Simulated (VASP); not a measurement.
# BaF2 (Fm-3m) in VASP: notebook

Runs on BaF2. Level: PBE. Tasks: single point.

Everything below comes from runs of VASP 6.6.1. Logs are shortened: lines on timing, memory, paths and dates and some standing lists are left out, and cuts for length are marked.

## 1. The cell of the first run

The structure is cubic, space group Fm-3m (No. 225). The conventional cell has a = 6.132 Å, b = 6.132 Å, c = 6.132 Å, α = 90.00°, β = 90.00°, γ = 90.00°. Within 3.5 Å of Ba (site symmetry m-3m) lie 8 F at 2.66 Å. F (site symmetry -43m) has 4 Ba at 2.66 Å and 6 F at 3.07 Å within 3.5 Å.

## 2. Single point, PBE (strain -1.0%)

The input, INCAR:

```
PREC     = Accurate       # precision mode
ENCUT    = 600            # plane-wave cutoff, eV
EDIFF    = 1E-6           # SCF threshold, eV
ISMEAR   = 0              # smearing method
SIGMA    = 0.01           # smearing width, eV
LREAL    = False          # projectors in reciprocal space
LASPH    = True           # aspherical terms in the spheres
NELM     = 120            # most SCF steps
ALGO     = Normal         # electronic algorithm
ISIF     = 2              # what is computed and relaxed
LWAVE    = False          # write WAVECAR
LCHARG   = True           # write CHGCAR
GGA      = PE             # functional
LELF     = True           # ELF
LVHAR    = True         
NBANDS   = 19             # bands
GGA_COMPAT= False
```

The input, KPOINTS:

```
regular mesh
0
Gamma
  4 4 4
```

The input, POSCAR:

```
BaF2
1.0
    0.0000000000      3.0661921341      3.0661921341
    3.0661921341      0.0000000000      3.0661921341
    3.0661921341      3.0661921341      0.0000000000
Ba F
1 2
Direct
    0.0000000000      0.0000000000      0.0000000000
    0.2500000000      0.2500000000      0.2500000000
    0.7500000000      0.7500000000      0.7500000000
```

Potentials or basis: VASP PAW PBE potentials, release 64 (Ba_sv, F).

The run is started by

```
cat potpaw_PBE.64/Ba_sv/POTCAR potpaw_PBE.64/F/POTCAR > POTCAR
mpirun -np 1 vasp_std > vasp.out
```

OUTCAR:

```text
PREC = Accurate
   ENCUT = 600
   EDIFF = 1E-6
   ISMEAR = 0
   LREAL = False
   LASPH = True
   NELM = 120
   ISIF = 2
   GGA = PE

 ion  position               nearest neighbor table
   1  0.000  0.000  0.000-   3 2.66   3 2.66   2 2.66   3 2.66   2 2.66   2 2.66   3 2.66   2 2.66

   2  0.250  0.250  0.250-   1 2.66   1 2.66   1 2.66   1 2.66
   3  0.750  0.750  0.750-   1 2.66   1 2.66   1 2.66   1 2.66

  LATTYP: Found a face centered cubic cell.
 ALAT       =     6.1323842682

  Lattice vectors:

 A1 = (   0.0000000000,   3.0661921341,   3.0661921341)
 A2 = (   3.0661921341,   0.0000000000,   3.0661921341)
 A3 = (   3.0661921341,   3.0661921341,   0.0000000000)

Analysis of symmetry for initial positions (statically):
=====================================================================
 Subroutine PRICEL returns:
 Original cell was already a primitive cell.

 Routine SETGRP: Setting up the symmetry group for a
 face centered cubic supercell.

 Subroutine GETGRP returns: Found 48 space group operations
 (whereof 48 operations were pure point group operations)
 out of a pool of 48 trial point group operations.

The static configuration has the point symmetry O_h .

Analysis of symmetry for dynamics (positions and initial velocities):
=====================================================================
 Subroutine PRICEL returns:
 Original cell was already a primitive cell.

 Routine SETGRP: Setting up the symmetry group for a
 face centered cubic supercell.

 Subroutine GETGRP returns: Found 48 space group operations
 (whereof 48 operations were pure point group operations)
 out of a pool of 48 trial point group operations.

The dynamic configuration has the point symmetry O_h .

 Subroutine INISYM returns: Found 48 space group operations
 (whereof 48 operations are pure point group operations),
 and found     1 'primitive' translations

----------------------------------------------------------------------------------------

                                     Primitive cell

  volume of cell :      57.6538

  direct lattice vectors                    reciprocal lattice vectors
     0.000000000  3.066192134  3.066192134    -0.163068711  0.163068711  0.163068711
     3.066192134  0.000000000  3.066192134     0.163068711 -0.163068711  0.163068711
     3.066192134  3.066192134  0.000000000     0.163068711  0.163068711 -0.163068711

  length of vectors
     4.336250501  4.336250501  4.336250501     0.282443293  0.282443293  0.282443293

  position of ions in fractional coordinates (direct lattice)
     0.000000000  0.000000000  0.000000000
     0.250000000  0.250000000  0.250000000
     0.750000000  0.750000000  0.750000000

  ion indices of the primitive-cell ions
   primitive index   ion index
                 1           1
                 2           2
                 3           3

----------------------------------------------------------------------------------------

 KPOINTS: regular mesh

Automatic generation of k-mesh.
 Grid dimensions read from file:
 generate k-points for:    4    4    4

 Generating k-lattice:

  Cartesian coordinates                     Fractional coordinates (reciprocal lattice)
    -0.040767178  0.040767178  0.040767178     0.250000000  0.000000000  0.000000000
     0.040767178 -0.040767178  0.040767178     0.000000000  0.250000000  0.000000000
     0.040767178  0.040767178 -0.040767178     0.000000000  0.000000000  0.250000000

  Length of vectors
     0.070610823  0.070610823  0.070610823

  Shift w.r.t. Gamma in fractional coordinates (k-lattice)
     0.000000000  0.000000000  0.000000000

 Subroutine IBZKPT returns following result:
 ===========================================

 Found      8 irreducible k-points:

 Following reciprocal coordinates:
            Coordinates               Weight
  0.000000  0.000000  0.000000      1.000000
  0.250000  0.000000  0.000000      8.000000
  0.500000  0.000000  0.000000      4.000000
  0.250000  0.250000  0.000000      6.000000
  0.500000  0.250000  0.000000     24.000000
 -0.250000  0.250000  0.000000     12.000000
  0.500000  0.500000  0.000000      3.000000
 -0.250000  0.500000  0.250000      6.000000
   k-points           NKPTS =      8   k-points in BZ     NKDIM =      8   number of bands    NBANDS=     19
   number of dos      NEDOS =    301   number of ions     NIONS =      3
   total plane-waves  NPLWV =  46656
   dimension x,y,z NGX =    36 NGY =   36 NGZ =   36
   dimension x,y,z NGXF=    72 NGYF=   72 NGZF=   72
   ions per type =               1   2
   NGX,Y,Z   is equivalent  to a cutoff of  13.80, 13.80, 13.80 a.u.
   NGXF,Y,Z  is equivalent  to a cutoff of  27.60, 27.60, 27.60 a.u.
 SYSTEM =  unknown system
   PREC   = accura    normal or accurate (medium, high low for compatibility)
   ISTART =      0    job   : 0-new  1-cont  2-samecut
   ICHARG =      2    charge: 1-file 2-atom 10-const
   ISPIN  =      1    spin polarized calculation?
   LNONCOLLINEAR =      F non collinear calculations
   LSORBIT =      F    spin-orbit coupling
   LASPH  =      T    aspherical Exc in radial PAW
   ENCUT  =  600.0 eV  44.10 Ry    6.64 a.u.   8.66  8.66  8.66*2*pi/ulx,y,z
   NELM   =    120;   NELMIN=  2; NELMDL= -5     # of ELM steps
   EDIFF  = 0.1E-05   stopping-criterion for ELM
   LREAL  =      F    real-space projection
   EDIFFG = 0.1E-04   stopping-criterion for IOM
   NSW    =      0    number of steps for IOM
   IBRION =     -1    ionic relax: 0-MD 1-quasi-New 2-CG
   NFREE  =      0    steps in history (QN), initial steepest desc. (CG)
   ISIF   =      2    stress and relaxation
   ISYM   =      2    0-nonsym 1-usesym 2-fastsym
   POTIM  = 0.5000    time-step for ionic-motion
   TEBEG  =    0.0;   TEEND  =   0.0 temperature during run
   PSTRESS=    0.0 pullay stress
   NELECT =      24.0000    total number of electrons
   NUPDOWN=      -1.0000    fix difference up-down
   EMIN   =  10.00;   EMAX   =-10.00  energy-range for DOS
   EFERMI =   0.00;   METHOD = LEGACY
   ISMEAR =     0;   SIGMA  =   0.01  broadening in eV -4-tet -1-fermi 0-gaus
   EFERMI_NEDOS =   21; number of points for ismear=-14 and -15
   IALGO  =     38    algorithm
   IMIX   =      4    mixing-type and parameters
     AMIX     =   0.40;   BMIX     =  1.00
     AMIX_MAG =   1.60;   BMIX_MAG =  1.00
  volume/ion in A,a.u.               =      19.22       129.69
  Fermi-wavevector in a.u.,A,eV,Ry     =   1.222370  2.309944 20.329655  1.494187
  Thomas-Fermi vector in A             =   2.357519
   LORBIT       =      0    0 simple, 1 ext, 2 COOP (PROOUT), +10 PAW based schemes
   GGA     = PE    functional components
   LHFCALC =     F    Hartree Fock is set to
   AEXX    =    0.0000 exact exchange contribution
   IVDW    =     0    specifies the selected vdW correction
   LEPSILON=     F    determine dielectric tensor
   LRPA    =     F    only Hartree local field effects (RPA)
 non-spin polarized calculation
 Gauss-broadening in eV      SIGMA  =   0.01
  energy-cutoff  :      600.00
  volume of cell :       57.65
 maximum number of plane-waves:      1964
 NGX is ok and might be reduce to    36

 number of electron      23.9999988 magnetization

 Free energy of the ion-electron system (eV)
  ---------------------------------------------------
  ext. energy  EPLUGINS =         0.00000000
  ---------------------------------------------------
  free energy    TOTEN  =       -17.06805692 eV

  energy without entropy =      -17.06805692  energy(sigma->0) =      -17.06805692

 E-fermi :  -1.8619     XC(G=0):  -8.8528

 val. band max:       -1.9309276741   @ k =  -0.2500   0.2500   0.0000
 cond. band min:       4.9745851522   @ k =   0.0000   0.0000   0.0000
 fundamental gap:      6.9055128263
 Fermi energy:        -1.8618760716

 k-point     1 :       0.0000    0.0000    0.0000
  band No.  band energies     occupation
      1     -24.9578      2.00000
      2     -20.9214      2.00000
      3     -20.8223      2.00000
      4      -9.7418      2.00000
      5      -9.7418      2.00000
      6      -9.7418      2.00000
[... 11 lines left out ...]
     18       9.7174      0.00000
     19      13.7321      0.00000

 k-point     2 :       0.2500    0.0000    0.0000
  band No.  band energies     occupation
      1     -24.8339      2.00000
      2     -21.0131      2.00000
      3     -20.9438      2.00000
      4      -9.8427      2.00000
      5      -9.8352      2.00000
      6      -9.8352      2.00000
[... 11 lines left out ...]
     18       9.7748      0.00000
     19      12.0551      0.00000

 k-point     3 :       0.5000    0.0000    0.0000
  band No.  band energies     occupation
      1     -24.6978      2.00000
      2     -21.1897      2.00000
      3     -20.9933      2.00000
      4      -9.9231      2.00000
      5      -9.9231      2.00000
      6      -9.9216      2.00000
[... 11 lines left out ...]
     18       9.8942      0.00000
     19      12.3316      0.00000

 k-point     4 :       0.2500    0.2500    0.0000
  band No.  band energies     occupation
      1     -24.7913      2.00000
      2     -21.0372      2.00000
      3     -20.9904      2.00000
      4      -9.9755      2.00000
      5      -9.9755      2.00000
      6      -9.6524      2.00000
[... 11 lines left out ...]
     18       9.9414      0.00000
     19      13.7775      0.00000

 k-point     5 :       0.5000    0.2500    0.0000
  band No.  band energies     occupation
      1     -24.6525      2.00000
      2     -21.1820      2.00000
      3     -21.0740      2.00000
      4     -10.0632      2.00000
      5     -10.0599      2.00000
      6      -9.7366      2.00000
[... 11 lines left out ...]
     18      10.9283      0.00000
     19      12.3389      0.00000

 k-point     6 :      -0.2500    0.2500    0.0000
  band No.  band energies     occupation
      1     -24.6997      2.00000
      2     -21.1004      2.00000
      3     -21.0800      2.00000
      4      -9.9424      2.00000
      5      -9.9263      2.00000
      6      -9.9117      2.00000
[... 11 lines left out ...]
     18      10.6578      0.00000
     19      12.5967      0.00000

 k-point     7 :       0.5000    0.5000    0.0000
  band No.  band energies     occupation
      1     -24.6043      2.00000
      2     -21.2719      2.00000
      3     -21.0579      2.00000
      4     -10.1879      2.00000
      5     -10.1879      2.00000
      6      -9.5503      2.00000
[... 11 lines left out ...]
     18      11.2975      0.00000
     19      13.3674      0.00000

 k-point     8 :      -0.2500    0.5000    0.2500
  band No.  band energies     occupation
      1     -24.6041      2.00000
      2     -21.1669      2.00000
      3     -21.1669      2.00000
      4     -10.2079      2.00000
      5      -9.8689      2.00000
      6      -9.8689      2.00000
[... 11 lines left out ...]
     18      13.1481      0.00000
     19      13.3596      0.00000

------------------------ aborting loop because EDIFF is reached ----------------------------------------

  FORCE on cell =-STRESS in cart. coord.  units (eV):
  Direction    XX          YY          ZZ          XY          YZ          ZX
  --------------------------------------------------------------------------------------
  -------------------------------------------------------------------------------------
  Total        1.6491212      1.6491212      1.6491212     -0.0000000      0.0000000     -0.0000000
  in kB       45.8284382     45.8284382     45.8284382     -0.0000000      0.0000000     -0.0000000
  external PRESSURE =      45.8284382 kB  Pullay stress =       0.0000000 kB

 VOLUME and BASIS-vectors are now :
 -----------------------------------------------------------------------------
  energy-cutoff  :      600.00
  volume of cell :       57.65
      direct lattice vectors                 reciprocal lattice vectors
     0.000000000  3.066192134  3.066192134    -0.163068711  0.163068711  0.163068711
     3.066192134  0.000000000  3.066192134     0.163068711 -0.163068711  0.163068711
     3.066192134  3.066192134  0.000000000     0.163068711  0.163068711 -0.163068711

 POSITION                                       TOTAL-FORCE (eV/Angst)
 -----------------------------------------------------------------------------------
      0.00000      0.00000      0.00000        -0.000000     -0.000000     -0.000000
      1.53310      1.53310      1.53310         0.000000     -0.000000     -0.000000
      4.59929      4.59929      4.59929         0.000000      0.000000      0.000000
 -----------------------------------------------------------------------------------
    total drift:                                0.000000      0.000000      0.000000

  FREE ENERGIE OF THE ION-ELECTRON SYSTEM (eV)
  ---------------------------------------------------
  free  energy   TOTEN  =       -17.0680569161 eV

  energy  without entropy=      -17.0680569161  energy(sigma->0) =      -17.06805692
```

Run time: 19 s. Hardware: 1 thread of Intel Xeon 6975P-C (Granite Rapids), shared host; peak memory 0.2 GiB.

Results:

```yaml
Free_energy: -17.0681 eV
Pressure: 4.6 GPa
Band_gap_on_the_k_mesh: 6.91 eV (least direct gap 7.00 eV)
```

Levels at points of the mesh, in eV from the valence-band top:
| k point | band 9 | band 10 | band 11 | band 12 | band 13 | band 14 | band 15 | band 16 |
| --- | --- | --- | --- | --- | --- | --- | --- | --- |
| (0.00, 0.00, 0.00) | -1.60 | -0.10 | -0.10 | -0.10 | 6.91 | 9.30 | 9.30 | 11.65 |
| (0.50, 0.00, 0.00) | -0.71 | -0.36 | -0.17 | -0.17 | 9.30 | 9.30 | 9.30 | 9.91 |
| (0.50, 0.50, 0.00) | -0.41 | -0.31 | -0.31 | -0.16 | 7.30 | 9.16 | 10.86 | 12.21 |

Caveat: the k points lie up to 0.44 Å⁻¹ apart; the cell differs from its parent crystal (strain -1.0%); spin-orbit coupling is left out, which moves the levels of the heavy elements. A k mesh can miss the band edges.

## 3. Single point, PBE (strain +1.0%)

The input, INCAR:

```
PREC = Accurate
ENCUT = 600
EDIFF = 1E-6
ISMEAR = 0
SIGMA = 0.01
LREAL = F
LASPH = T
NELM = 120
ALGO = Normal
ISIF = 2
LWAVE = F
LCHARG = F
GGA = PE
NBANDS = 19
GGA_COMPAT = F
```

KPOINTS is that of step 2.

The input, POSCAR:

```
BaF2
1.0
    0.0000000000      3.1281354095      3.1281354095
    3.1281354095      0.0000000000      3.1281354095
    3.1281354095      3.1281354095      0.0000000000
Ba F
1 2
Direct
    0.0000000000      0.0000000000      0.0000000000
    0.2500000000      0.2500000000      0.2500000000
    0.7500000000      0.7500000000      0.7500000000
```

Potentials or basis: VASP PAW PBE potentials, release 64 (Ba_sv, F).

The run is started by

```
cat potpaw_PBE.64/Ba_sv/POTCAR potpaw_PBE.64/F/POTCAR > POTCAR
mpirun -np 1 vasp_std > vasp.out
```

OUTCAR:

```text
PREC = Accurate
   ENCUT = 600
   EDIFF = 1E-6
   ISMEAR = 0
   LREAL = F
   LASPH = T
   NELM = 120
   ISIF = 2
   GGA = PE

 ion  position               nearest neighbor table
   1  0.000  0.000  0.000-   3 2.71   3 2.71   3 2.71   2 2.71   2 2.71   2 2.71   3 2.71   2 2.71

   2  0.250  0.250  0.250-   1 2.71   1 2.71   1 2.71   1 2.71
   3  0.750  0.750  0.750-   1 2.71   1 2.71   1 2.71   1 2.71

  LATTYP: Found a face centered cubic cell.
 ALAT       =     6.2562708190
[... 350 lines left out ...]

  FORCE on cell =-STRESS in cart. coord.  units (eV):
  Direction    XX          YY          ZZ          XY          YZ          ZX
  --------------------------------------------------------------------------------------
  -------------------------------------------------------------------------------------
  Total        0.2408335      0.2408335      0.2408335      0.0000000     -0.0000000     -0.0000000
  in kB        6.3029056      6.3029056      6.3029056      0.0000000     -0.0000000     -0.0000000
  external PRESSURE =       6.3029056 kB  Pullay stress =       0.0000000 kB

 VOLUME and BASIS-vectors are now :
 -----------------------------------------------------------------------------
  energy-cutoff  :      600.00
  volume of cell :       61.22
      direct lattice vectors                 reciprocal lattice vectors
     0.000000000  3.128135410  3.128135410    -0.159839628  0.159839628  0.159839628
     3.128135410  0.000000000  3.128135410     0.159839628 -0.159839628  0.159839628
     3.128135410  3.128135410  0.000000000     0.159839628  0.159839628 -0.159839628

 POSITION                                       TOTAL-FORCE (eV/Angst)
 -----------------------------------------------------------------------------------
      0.00000      0.00000      0.00000        -0.000000     -0.000000     -0.000000
      1.56407      1.56407      1.56407        -0.000000     -0.000000     -0.000000
      4.69220      4.69220      4.69220         0.000000      0.000000      0.000000
 -----------------------------------------------------------------------------------
    total drift:                                0.000000      0.000000      0.000000

  FREE ENERGIE OF THE ION-ELECTRON SYSTEM (eV)
  ---------------------------------------------------
  free  energy   TOTEN  =       -17.1299833385 eV

  energy  without entropy=      -17.1299833385  energy(sigma->0) =      -17.12998334
```

stdout:

```text
POSCAR found type information on POSCAR BaF
 POSCAR found :  2 types and       3 ions
 scaLAPACK will be used
 LDA part: xc-table for (Slater+PW92), standard interpolation
 POSCAR, INCAR and KPOINTS ok, starting setup
 FFT: planning ... GRIDC
 FFT: planning ... GRID_SOFT
 FFT: planning ... GRID
 WAVECAR not read
 entering main loop
```

Run time: 17 s. Hardware: 1 thread of Intel Xeon 6975P-C (Granite Rapids), shared host; peak memory 0.2 GiB.

Results:

```
Free energy            : -17.1300 eV
Pressure               : 0.6 GPa
Band gap on the k mesh : 6.65 eV (least direct gap 6.71 eV)
```

Caveat: the k points lie up to 0.43 Å⁻¹ apart; the cell differs from its parent crystal (strain +1.0%); spin-orbit coupling is left out, which moves the levels of the heavy elements. A k mesh can miss the band edges.

## 4. Single point, PBE (strain +2.0%)

The input, INCAR:

```
SYSTEM = BaF2
PREC = Accurate
ENCUT = 600
EDIFF = 1E-6
ISMEAR = 0
SIGMA = 0.01
LREAL = .FALSE.
LASPH = .TRUE.
NELM = 120
ALGO = Normal
ISIF = 2
LWAVE = .FALSE.
LCHARG = .FALSE.
GGA = PE
NBANDS = 19
GGA_COMPAT = .FALSE.
```

The input, KPOINTS:

```
regular mesh
0
G
  4 4 4
  0 0 0
```

The input, POSCAR:

```
BaF2
1.0
    0.0000000000      3.1591070472      3.1591070472
    3.1591070472      0.0000000000      3.1591070472
    3.1591070472      3.1591070472      0.0000000000
Ba F
1 2
Direct
    0.0000000000      0.0000000000      0.0000000000
    0.2500000000      0.2500000000      0.2500000000
    0.7500000000      0.7500000000      0.7500000000
```

The run is started by

```
cat potpaw_PBE.64/Ba_sv/POTCAR potpaw_PBE.64/F/POTCAR > POTCAR
mpirun -np 1 vasp_std > vasp.out
```

Wall time 17 s (1 thread of Intel Xeon 6975P-C (Granite Rapids), shared host); peak memory 0.2 GiB.

Results (log left out):

```yaml
Free_energy: -17.1314 eV
Pressure: -1.0 GPa
Band_gap_on_the_k_mesh: 6.52 eV (least direct gap 6.57 eV)
```

Levels at points of the mesh, in eV from the valence-band top:
| k point | band 9 | band 10 | band 11 | band 12 | band 13 | band 14 | band 15 | band 16 |
| --- | --- | --- | --- | --- | --- | --- | --- | --- |
| (0.00, 0.00, 0.00) | -1.33 | -0.05 | -0.05 | -0.05 | 6.52 | 8.97 | 8.97 | 10.94 |
| (0.50, 0.00, 0.00) | -0.60 | -0.34 | -0.16 | -0.16 | 8.77 | 8.94 | 8.94 | 9.56 |
| (0.50, 0.50, 0.00) | -0.35 | -0.29 | -0.29 | -0.08 | 7.14 | 8.72 | 10.32 | 11.49 |

Caveat: the k points lie up to 0.43 Å⁻¹ apart; the cell differs from its parent crystal (strain +2.0%); spin-orbit coupling is left out, which moves the levels of the heavy elements. A k mesh can miss the band edges.

[end of part 1 of 2]
